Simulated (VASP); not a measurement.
# AlIn2As3 (I-4m2) in VASP: single point with PBE

Aim: the single point of AlIn2As3 with PBE.

Everything below comes from runs of VASP 6.6.1. Logs are shortened: lines on timing, memory, paths and dates and some standing lists are left out, and cuts for length are marked.

### 1 The cell of the first run

It takes space group I-4m2 (No. 119, tetragonal). The conventional cell has a = 4.257 Å, b = 4.257 Å, c = 18.120 Å, α = 90.00°, β = 90.00°, γ = 90.00°. Al (site symmetry -4m2) has 4 As at 2.52 Å within 3.3 Å. Within 3.5 Å of In (site symmetry 2mm) lie 4 As at 2.65 to 2.66 Å. As (site symmetry 2mm) has 2 Al at 2.52 Å and 2 In at 2.66 Å within 3.3 Å. As (site symmetry -4m2) has 4 In at 2.65 Å within 3.5 Å.

### 2 Single point, PBE

Input file INCAR:

```
PREC = Accurate ; ENCUT = 520
EDIFF = 1E-6 ; ISMEAR = 0
SIGMA = 0.01 ; LREAL = F
LASPH = T ; NELM = 100
ALGO = Normal ; ISIF = 2
LWAVE = F ; LCHARG = T
GGA = PE ; LELF = T
LVHAR = T ; NBANDS = 31
```

Input file KPOINTS:

```
Automatic mesh
0
Gamma
  12 12 12
```

Input file POSCAR:

```
AlIn2As3
1.0
   -2.1285591644      2.1285591644      9.0600617176
    2.1285591644     -2.1285591644      9.0600617176
    2.1285591644      2.1285591644     -9.0600617176
Al In As
1 2 3
Direct
    0.5000000000      0.5000000000      0.0000000000
    0.8375237186      0.8375237186      0.0000000000
    0.1624762814      0.1624762814      0.0000000000
    0.4259955108      0.9259955108      0.5000000000
    0.0740044892      0.5740044892      0.5000000000
    0.7500000000      0.2500000000      0.5000000000
```

Potentials or basis: VASP PAW PBE potentials, release 64 (Al, In_d, As).

The run is started by

```sh
$ cat potpaw_PBE.64/Al/POTCAR potpaw_PBE.64/In_d/POTCAR potpaw_PBE.64/As/POTCAR > POTCAR
$ mpirun -np 1 vasp_std > vasp.out
```

OUTCAR:

```text
PREC = Accurate
   ENCUT = 520
   EDIFF = 1E-6
   ISMEAR = 0
   LREAL = F
   LASPH = T
   NELM = 100
   ISIF = 2
   GGA = PE

 ion  position               nearest neighbor table
   1  0.500  0.500  0.000-   5 2.52   4 2.52   5 2.52   4 2.52
   2  0.838  0.838  0.000-   6 2.65   6 2.65   4 2.66   4 2.66
   3  0.162  0.162  0.000-   6 2.65   6 2.65   5 2.66   5 2.66
   4  0.426  0.926  0.500-   1 2.52   1 2.52   2 2.66   2 2.66
   5  0.074  0.574  0.500-   1 2.52   1 2.52   3 2.66   3 2.66
   6  0.750  0.250  0.500-   2 2.65   2 2.65   3 2.65   3 2.65

  LATTYP: Found a body centered tetragonal cell.
 ALAT       =     4.2571183288
 C/A-ratio  =     4.2564293580

  Lattice vectors:

 A1 = (  -2.1285591644,   2.1285591644,   9.0600617176)
 A2 = (   2.1285591644,  -2.1285591644,   9.0600617176)
 A3 = (   2.1285591644,   2.1285591644,  -9.0600617176)

Analysis of symmetry for initial positions (statically):
=====================================================================
 Subroutine PRICEL returns:
 Original cell was already a primitive cell.

 Routine SETGRP: Setting up the symmetry group for a
 body centered tetragonal supercell.

 Subroutine GETGRP returns: Found  8 space group operations
 (whereof  8 operations were pure point group operations)
 out of a pool of 16 trial point group operations.

The static configuration has the point symmetry D_2d.

Analysis of symmetry for dynamics (positions and initial velocities):
=====================================================================
 Subroutine PRICEL returns:
 Original cell was already a primitive cell.

 Routine SETGRP: Setting up the symmetry group for a
 body centered tetragonal supercell.

 Subroutine GETGRP returns: Found  8 space group operations
 (whereof  8 operations were pure point group operations)
 out of a pool of 16 trial point group operations.

The dynamic configuration has the point symmetry D_2d.

 Subroutine INISYM returns: Found  8 space group operations
 (whereof  8 operations are pure point group operations),
 and found     1 'primitive' translations

----------------------------------------------------------------------------------------

                                     Primitive cell

  volume of cell :     164.1960

[... 96 lines left out ...]
   EDIFF  = 0.1E-05   stopping-criterion for ELM
   LREAL  =      F    real-space projection
   EDIFFG = 0.1E-04   stopping-criterion for IOM
   NSW    =      0    number of steps for IOM
   IBRION =     -1    ionic relax: 0-MD 1-quasi-New 2-CG
   NFREE  =      0    steps in history (QN), initial steepest desc. (CG)
   ISIF   =      2    stress and relaxation
   ISYM   =      2    0-nonsym 1-usesym 2-fastsym
   POTIM  = 0.5000    time-step for ionic-motion
   TEBEG  =    0.0;   TEEND  =   0.0 temperature during run
   PSTRESS=    0.0 pullay stress
   NELECT =      44.0000    total number of electrons
   NUPDOWN=      -1.0000    fix difference up-down
   EMIN   =  10.00;   EMAX   =-10.00  energy-range for DOS
   EFERMI =   0.00;   METHOD = LEGACY
   ISMEAR =     0;   SIGMA  =   0.01  broadening in eV -4-tet -1-fermi 0-gaus
   EFERMI_NEDOS =   21; number of points for ismear=-14 and -15
   IALGO  =     38    algorithm
   IMIX   =      4    mixing-type and parameters
     AMIX     =   0.40;   BMIX     =  1.00
     AMIX_MAG =   1.60;   BMIX_MAG =  1.00
  volume/ion in A,a.u.               =      27.37       184.67
  Fermi-wavevector in a.u.,A,eV,Ry     =   1.055451  1.994514 15.156583  1.113977
  Thomas-Fermi vector in A             =   2.190650
   LORBIT       =      0    0 simple, 1 ext, 2 COOP (PROOUT), +10 PAW based schemes
   GGA     = PE    functional components
   LHFCALC =     F    Hartree Fock is set to
   AEXX    =    0.0000 exact exchange contribution
   IVDW    =     0    specifies the selected vdW correction
   LEPSILON=     F    determine dielectric tensor
   LRPA    =     F    only Hartree local field effects (RPA)
 non-spin polarized calculation
 Gauss-broadening in eV      SIGMA  =   0.01
  energy-cutoff  :      520.00
  volume of cell :      164.20
 maximum number of plane-waves:      4448
   NGX = 35   NGY = 35   NGZ = 35

 number of electron      44.0000002 magnetization

 Free energy of the ion-electron system (eV)
  ---------------------------------------------------
  ext. energy  EPLUGINS =         0.00000000
  ---------------------------------------------------
  free energy    TOTEN  =       -24.73546939 eV

  energy without entropy =      -24.73546939  energy(sigma->0) =      -24.73546939

 E-fermi :   3.9512     XC(G=0):  -8.8703

 val. band max:        3.8915994704   @ k =   0.0000   0.0000   0.0000
 cond. band min:       4.0016617160   @ k =   0.0000   0.0000   0.0000
 fundamental gap:      0.1100622456
 Fermi energy:         3.9512309669

 k-point     1 :       0.0000    0.0000    0.0000
  band No.  band energies     occupation
      1     -10.4538      2.00000
      2     -10.3796      2.00000
      3     -10.3101      2.00000
      4     -10.3101      2.00000
      5     -10.2766      2.00000
      6     -10.2766      2.00000
[... 805 lines left out ...]
     30       9.3009      0.00000
     31       9.7673      0.00000

 [... further k-points ...]

------------------------ aborting loop because EDIFF is reached ----------------------------------------

  FORCE on cell =-STRESS in cart. coord.  units (eV):
  Direction    XX          YY          ZZ          XY          YZ          ZX
  --------------------------------------------------------------------------------------
  -------------------------------------------------------------------------------------
  Total        0.0723423      0.0723423      0.0725278      0.0000000      0.0000000     -0.0000000
  in kB        0.7058949      0.7058949      0.7077049      0.0000000      0.0000000     -0.0000000
  external PRESSURE =       0.7064983 kB  Pullay stress =       0.0000000 kB

 VOLUME and BASIS-vectors are now :
 -----------------------------------------------------------------------------
  energy-cutoff  :      520.00
  volume of cell :      164.20
      direct lattice vectors                 reciprocal lattice vectors
    -2.128559164  2.128559164  9.060061718     0.000000000  0.234900682  0.055187262
     2.128559164 -2.128559164  9.060061718     0.234900682  0.000000000  0.055187262
     2.128559164  2.128559164 -9.060061718     0.234900682  0.234900682  0.000000000

 POSITION                                       TOTAL-FORCE (eV/Angst)
 -----------------------------------------------------------------------------------
      0.00000      0.00000      9.06006         0.000000     -0.000000      0.000000
      0.00000      0.00000     15.17603         0.000000     -0.000000     -0.000623
      0.00000      0.00000      2.94409         0.000000     -0.000000      0.000623
      2.12856     -0.00000      7.71909        -0.000000      0.000000     -0.003186
      2.12856      0.00000      1.34097        -0.000000      0.000000      0.003186
      0.00000      2.12856      4.53003         0.000000     -0.000000      0.000000
 -----------------------------------------------------------------------------------
    total drift:                               -0.000000      0.000000     -0.000000

  FREE ENERGIE OF THE ION-ELECTRON SYSTEM (eV)
  ---------------------------------------------------
  free  energy   TOTEN  =       -24.7354693871 eV

  energy  without entropy=      -24.7354693871  energy(sigma->0) =      -24.73546939
```

OSZICAR:

```text
N       E                     dE             d eps       ncg     rms          rms(c)
DAV:   1     0.351331889904E+03    0.35133E+03   -0.18989E+04 10106   0.143E+03
DAV:   2     0.147609159056E+02   -0.33657E+03   -0.32283E+03 10232   0.359E+02
DAV:   3    -0.237281030588E+02   -0.38489E+02   -0.37674E+02 12996   0.132E+02
DAV:   4    -0.254269545465E+02   -0.16989E+01   -0.16950E+01 12170   0.281E+01
DAV:   5    -0.254955248455E+02   -0.68570E-01   -0.68562E-01 15507   0.587E+00    0.684E+00
DAV:   6    -0.247913347550E+02    0.70419E+00   -0.11849E+00 14055   0.125E+01    0.392E+00
DAV:   7    -0.247367630631E+02    0.54572E-01   -0.69265E-01 15892   0.432E+00    0.106E+00
DAV:   8    -0.247329060578E+02    0.38570E-02   -0.70171E-02 14352   0.256E+00    0.648E-01
DAV:   9    -0.247351248949E+02   -0.22188E-02   -0.87866E-03 14138   0.116E+00    0.167E-01
DAV:  10    -0.247352709671E+02   -0.14607E-03   -0.25912E-03 14361   0.585E-01    0.699E-02
DAV:  11    -0.247354438231E+02   -0.17286E-03   -0.42543E-04 13418   0.112E-01    0.481E-02
DAV:  12    -0.247354648089E+02   -0.20986E-04   -0.37645E-05 13276   0.492E-02    0.985E-03
DAV:  13    -0.247354692730E+02   -0.44641E-05   -0.11483E-05 10541   0.202E-02    0.579E-03
DAV:  14    -0.247354693871E+02   -0.11407E-06   -0.13806E-06  9560   0.740E-03
   1 F= -.24735469E+02 E0= -.24735469E+02  d E =-.294223E-16
```

Run time: 31 min. Hardware: 1 thread of AMD EPYC 9R45 (Zen 5), shared host; peak memory 1.2 GiB.

Results:

- Free energy: -24.7355 eV
- Pressure: 0.1 GPa
- Largest force: 0.003 eV/Å
- Band gap on the k mesh: 0.11 eV

Forces in eV/Å, atoms in the order of the input:
```
Al   0.000  0.000  0.000
In   0.000  0.000 -0.001
In   0.000  0.000  0.001
As   0.000  0.000 -0.003
As   0.000  0.000  0.003
As   0.000  0.000  0.000
```

Caveat: semilocal functionals underestimate gaps, and a narrow one can read as zero; spin-orbit coupling is left out, which moves the levels of the heavy elements.
